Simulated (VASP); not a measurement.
# Ti (P6_3/mmc) in VASP: single point with r2SCAN

Aim: the single point of Ti with r2SCAN.

Everything below comes from runs of VASP 6.6.1. Logs are shortened: lines on timing, memory, paths and dates and some standing lists are left out, and cuts for length are marked.

### Step 1. The cell of the first run

It takes space group P6_3/mmc (No. 194, hexagonal). The conventional cell has a = 2.936 Å, b = 2.936 Å, c = 4.636 Å, α = 90.00°, β = 90.00°, γ = 120.00°. Within 3.8 Å of Ti (site symmetry -6m2) lie 12 Ti at 2.87 to 2.94 Å.

### Step 2. Single point, r2SCAN

Contents of POSCAR:

```
Ti
1.0
    2.9359161795      0.0000000000      0.0000000000
   -1.4679580897      2.5425779948      0.0000000000
    0.0000000000      0.0000000000      4.6356390809
Ti
2
Direct
    0.3333333333      0.6666666667      0.2500000000
    0.6666666667      0.3333333333      0.7500000000
```

Contents of INCAR.step1:

```
SYSTEM = Ti
ALGO = Normal
EDIFF = 1E-4
ENCUT = 520
GGA = PE
ISMEAR = 0
LASPH = .TRUE.
LCHARG = .FALSE.
LREAL = .FALSE.
LWAVE = .TRUE.
NBANDS = 19
NELM = 60
PREC = Accurate
SIGMA = 0.1
```

Contents of INCAR.step2:

```
SYSTEM = Ti
ALGO = Normal
EDIFF = 1E-6
ENCUT = 520
ISIF = 2
ISMEAR = 0
ISTART = 1
LASPH = .TRUE.
LCHARG = .FALSE.
LMIXTAU = .TRUE.
LREAL = .FALSE.
LWAVE = .FALSE.
METAGGA = R2SCAN
NBANDS = 19
NELM = 60
PREC = Accurate
SIGMA = 0.1
```

Contents of KPOINTS:

```
k-points
0
G
  18 18 10
  0 0 0
```

Potentials or basis: VASP PAW PBE potentials, release 64 (Ti_sv).

The run is started by

```bash
$ cat potpaw_PBE.64/Ti_sv/POTCAR > POTCAR
$ cp INCAR.step1 INCAR
$ mpirun -np 1 vasp_std > vasp.out
$ cp INCAR.step2 INCAR
$ mpirun -np 1 vasp_std > vasp.out
```

OUTCAR:

```text
SYSTEM = Ti
   EDIFF = 1E-6
   ENCUT = 520
   ISIF = 2
   ISMEAR = 0
   ISTART = 1
   LASPH = .TRUE.
   LREAL = .FALSE.
   METAGGA = R2SCAN
   NELM = 60
   PREC = Accurate

 ion  position               nearest neighbor table
   1  0.333  0.667  0.250-   2 2.87   2 2.87   2 2.87   2 2.87   2 2.87   2 2.87
   2  0.667  0.333  0.750-   1 2.87   1 2.87   1 2.87   1 2.87   1 2.87   1 2.87

  LATTYP: Found a hexagonal cell.
 ALAT       =     2.9359161795
 C/A-ratio  =     1.5789412223

  Lattice vectors:

 A1 = (   2.9359161795,   0.0000000000,   0.0000000000)
 A2 = (  -1.4679580897,   2.5425779948,   0.0000000000)
 A3 = (   0.0000000000,   0.0000000000,   4.6356390809)

Analysis of symmetry for initial positions (statically):
=====================================================================
 Subroutine PRICEL returns:
 Original cell was already a primitive cell.

 Routine SETGRP: Setting up the symmetry group for a
 hexagonal supercell.

 Subroutine GETGRP returns: Found 24 space group operations
 (whereof 12 operations were pure point group operations)
 out of a pool of 24 trial point group operations.

The static configuration has the point symmetry D_3d.
 The point group associated with its full space group is D_6h.

Analysis of symmetry for dynamics (positions and initial velocities):
=====================================================================
 Subroutine PRICEL returns:
 Original cell was already a primitive cell.

 Routine SETGRP: Setting up the symmetry group for a
 hexagonal supercell.

 Subroutine GETGRP returns: Found 24 space group operations
 (whereof 12 operations were pure point group operations)
 out of a pool of 24 trial point group operations.

The dynamic configuration has the point symmetry D_3d.
 The point group associated with its full space group is D_6h.

 Subroutine INISYM returns: Found 24 space group operations
 (whereof 12 operations are pure point group operations),
 and found     1 'primitive' translations

----------------------------------------------------------------------------------------

                                     Primitive cell

  volume of cell :      34.6041

  direct lattice vectors                    reciprocal lattice vectors
     2.935916179  0.000000000  0.000000000     0.340609179  0.196650801  0.000000000
    -1.467958090  2.542577995  0.000000000     0.000000000  0.393301603  0.000000000
     0.000000000  0.000000000  4.635639081     0.000000000  0.000000000  0.215719987

  length of vectors
     2.935916179  2.935916179  4.635639081     0.393301603  0.393301603  0.215719987

  position of ions in fractional coordinates (direct lattice)
     0.333333333  0.666666667  0.250000000
     0.666666667  0.333333333  0.750000000

  ion indices of the primitive-cell ions
   primitive index   ion index
                 1           1
                 2           2

----------------------------------------------------------------------------------------

 KPOINTS: k-points

Automatic generation of k-mesh.
 Grid dimensions read from file:
 generate k-points for:   18   18   10

 Generating k-lattice:

  Cartesian coordinates                     Fractional coordinates (reciprocal lattice)
     0.018922732  0.010925045  0.000000000     0.055555556  0.000000000  0.000000000
     0.000000000  0.021850089  0.000000000     0.000000000  0.055555556  0.000000000
     0.000000000  0.000000000  0.021571999     0.000000000  0.000000000  0.100000000

  Length of vectors
     0.021850089  0.021850089  0.021571999

  Shift w.r.t. Gamma in fractional coordinates (k-lattice)
     0.000000000  0.000000000  0.000000000

 Subroutine IBZKPT returns following result:
 ===========================================

 Found    222 irreducible k-points:

 Following reciprocal coordinates:
            Coordinates               Weight
  0.000000  0.000000  0.000000      1.000000
  0.055556  0.000000  0.000000      6.000000
  0.111111  0.000000  0.000000      6.000000
  0.166667  0.000000  0.000000      6.000000
  0.222222  0.000000  0.000000      6.000000
  0.277778  0.000000  0.000000      6.000000
[... 16 lines left out ...]
  0.333333  0.111111  0.000000     12.000000
  0.388889  0.111111  0.000000     12.000000
 [... further k-points ...]
   k-points           NKPTS =    222   k-points in BZ     NKDIM =    222   number of bands    NBANDS=     19
   number of dos      NEDOS =    301   number of ions     NIONS =      2
   total plane-waves  NPLWV =  20736
   dimension x,y,z NGX =    24 NGY =   24 NGZ =   36
   dimension x,y,z NGXF=    48 NGYF=   48 NGZF=   72
   ions per type =               2
   NGX,Y,Z   is equivalent  to a cutoff of  13.59, 13.59, 12.91 a.u.
   NGXF,Y,Z  is equivalent  to a cutoff of  27.18, 27.18, 25.82 a.u.
 SYSTEM =  Ti
   PREC   = accura    normal or accurate (medium, high low for compatibility)
   ISTART =      1    job   : 0-new  1-cont  2-samecut
   ICHARG =      0    charge: 1-file 2-atom 10-const
   ISPIN  =      1    spin polarized calculation?
   LNONCOLLINEAR =      F non collinear calculations
   LSORBIT =      F    spin-orbit coupling
   LASPH  =      T    aspherical Exc in radial PAW
   ENCUT  =  520.0 eV  38.22 Ry    6.18 a.u.   5.46  5.46  8.62*2*pi/ulx,y,z
   NELM   =     60;   NELMIN=  2; NELMDL=  0     # of ELM steps
   EDIFF  = 0.1E-05   stopping-criterion for ELM
   LREAL  =      F    real-space projection
   EDIFFG = 0.1E-04   stopping-criterion for IOM
   NSW    =      0    number of steps for IOM
   IBRION =     -1    ionic relax: 0-MD 1-quasi-New 2-CG
   NFREE  =      0    steps in history (QN), initial steepest desc. (CG)
   ISIF   =      2    stress and relaxation
   ISYM   =      2    0-nonsym 1-usesym 2-fastsym
   POTIM  = 0.5000    time-step for ionic-motion
   TEBEG  =    0.0;   TEEND  =   0.0 temperature during run
   PSTRESS=    0.0 pullay stress
   NELECT =      24.0000    total number of electrons
   NUPDOWN=      -1.0000    fix difference up-down
   EMIN   =  10.00;   EMAX   =-10.00  energy-range for DOS
   EFERMI =   0.00;   METHOD = LEGACY
   ISMEAR =     0;   SIGMA  =   0.10  broadening in eV -4-tet -1-fermi 0-gaus
   EFERMI_NEDOS =   21; number of points for ismear=-14 and -15
   IALGO  =     38    algorithm
   IMIX   =      4    mixing-type and parameters
     AMIX     =   0.40;   BMIX     =  1.00
     AMIX_MAG =   1.60;   BMIX_MAG =  1.00
  volume/ion in A,a.u.               =      17.30       116.76
  Fermi-wavevector in a.u.,A,eV,Ry     =   1.449115  2.738429 28.571324  2.099933
  Thomas-Fermi vector in A             =   2.566878
   LORBIT       =      0    0 simple, 1 ext, 2 COOP (PROOUT), +10 PAW based schemes
   METAGGA = R2SCAN    functional components
   LHFCALC =     F    Hartree Fock is set to
   AEXX    =    0.0000 exact exchange contribution
   IVDW    =     0    specifies the selected vdW correction
   LEPSILON=     F    determine dielectric tensor
   LRPA    =     F    only Hartree local field effects (RPA)
 non-spin polarized calculation
 Gauss-broadening in eV      SIGMA  =   0.10
  energy-cutoff  :      520.00
  volume of cell :       34.60
 maximum number of plane-waves:       965
 NGX is ok and might be reduce to    24
   NGX = 11   NGY = 11   NGZ = 17

 number of electron      24.0000002 magnetization

 Free energy of the ion-electron system (eV)
  ---------------------------------------------------
  ext. energy  EPLUGINS =         0.00000000
  ---------------------------------------------------
  free energy    TOTEN  =       -25.90547818 eV

  energy without entropy =      -25.89716936  energy(sigma->0) =      -25.90132377

 E-fermi :   8.4490     XC(G=0): -12.4157

 val. band max:        8.4458201150   @ k =   0.1667   0.0000   0.4000
 cond. band min:       8.4525076715   @ k =   0.3333   0.2778   0.3000
 fundamental gap:      0.0066875565
 Fermi energy:         8.4489742262

 k-point     1 :       0.0000    0.0000    0.0000
  band No.  band energies     occupation
      1     -50.7930      2.00000
      2     -50.6456      2.00000
      3     -26.3621      2.00000
      4     -25.6845      2.00000
      5     -25.6845      2.00000
      6     -25.6118      2.00000
[... 11 lines left out ...]
     18      10.2571      0.00000
     19      11.8360      0.00000

 k-point     2 :       0.0556    0.0000    0.0000
  band No.  band energies     occupation
      1     -50.7897      2.00000
      2     -50.6443      2.00000
      3     -26.3548      2.00000
      4     -25.6991      2.00000
      5     -25.6895      2.00000
      6     -25.6149      2.00000
[... 11 lines left out ...]
     18      10.2041      0.00000
     19      11.8650      0.00000

 k-point     3 :       0.1111    0.0000    0.0000
  band No.  band energies     occupation
      1     -50.7803      2.00000
      2     -50.6408      2.00000
      3     -26.3336      2.00000
      4     -25.7415      2.00000
      5     -25.7035      2.00000
      6     -25.6380      2.00000
[... 11 lines left out ...]
     18      10.0659      0.00000
     19      11.9375      0.00000

 k-point     4 :       0.1667    0.0000    0.0000
  band No.  band energies     occupation
      1     -50.7655      2.00000
      2     -50.6355      2.00000
      3     -26.2997      2.00000
      4     -25.8069      2.00000
      5     -25.7243      2.00000
      6     -25.7037      2.00000
[... 407 lines left out ...]
     18      11.8764      0.00000
     19      12.1584      0.00000

 k-point    23 :       0.3333    0.1111    0.0000
  band No.  band energies     occupation
      1     -50.6814      2.00000
      2     -50.6189      2.00000
      3     -26.1096      2.00000
      4     -26.0805      2.00000
      5     -25.9978      2.00000
      6     -25.8390      2.00000
[... 11 lines left out ...]
     18      12.1809      0.00000
     19      12.3671      0.00000

 k-point    24 :       0.3889    0.1111    0.0000
  band No.  band energies     occupation
      1     -50.6680      2.00000
      2     -50.6198      2.00000
      3     -26.1502      2.00000
      4     -26.0382      2.00000
      5     -26.0244      2.00000
      6     -25.8585      2.00000
[... 11 lines left out ...]
     18      12.1934      0.00000
     19      12.8539      0.00000

 [... further k-points ...]

------------------------ aborting loop because EDIFF is reached ----------------------------------------

  FORCE on cell =-STRESS in cart. coord.  units (eV):
  Direction    XX          YY          ZZ          XY          YZ          ZX
  --------------------------------------------------------------------------------------
  -------------------------------------------------------------------------------------
  Total        0.0762574      0.0762574      0.0831987      0.0000000      0.0000000     -0.0000000
  in kB        3.5307334      3.5307334      3.8521193      0.0000000      0.0000000     -0.0000000
  external PRESSURE =       3.6378621 kB  Pullay stress =       0.0000000 kB

 VOLUME and BASIS-vectors are now :
 -----------------------------------------------------------------------------
  energy-cutoff  :      520.00
  volume of cell :       34.60
      direct lattice vectors                 reciprocal lattice vectors
     2.935916179  0.000000000  0.000000000     0.340609179  0.196650801  0.000000000
    -1.467958090  2.542577995  0.000000000     0.000000000  0.393301603  0.000000000
     0.000000000  0.000000000  4.635639081     0.000000000  0.000000000  0.215719987

 POSITION                                       TOTAL-FORCE (eV/Angst)
 -----------------------------------------------------------------------------------
     -0.00000      1.69505      1.15891         0.000000     -0.000000      0.000000
      1.46796      0.84753      3.47673        -0.000000      0.000000      0.000000
 -----------------------------------------------------------------------------------
    total drift:                               -0.000000      0.000000     -0.000000

  FREE ENERGIE OF THE ION-ELECTRON SYSTEM (eV)
  ---------------------------------------------------
  free  energy   TOTEN  =       -25.9054781766 eV

  energy  without entropy=      -25.8971693581  energy(sigma->0) =      -25.90132377
```

Run time: 2.9 min. Hardware: 1 thread of Intel Xeon 6975P-C (Granite Rapids), shared host; peak memory 0.25 GiB.

Results:

```
Free energy            : -25.9055 eV
Pressure               : 0.4 GPa
Band gap on the k mesh : zero (bands 12 and 13 overlap by 1.23 eV)
```

Caveat: the PAW data sets were made with another functional, which shifts forces and pressure a little.
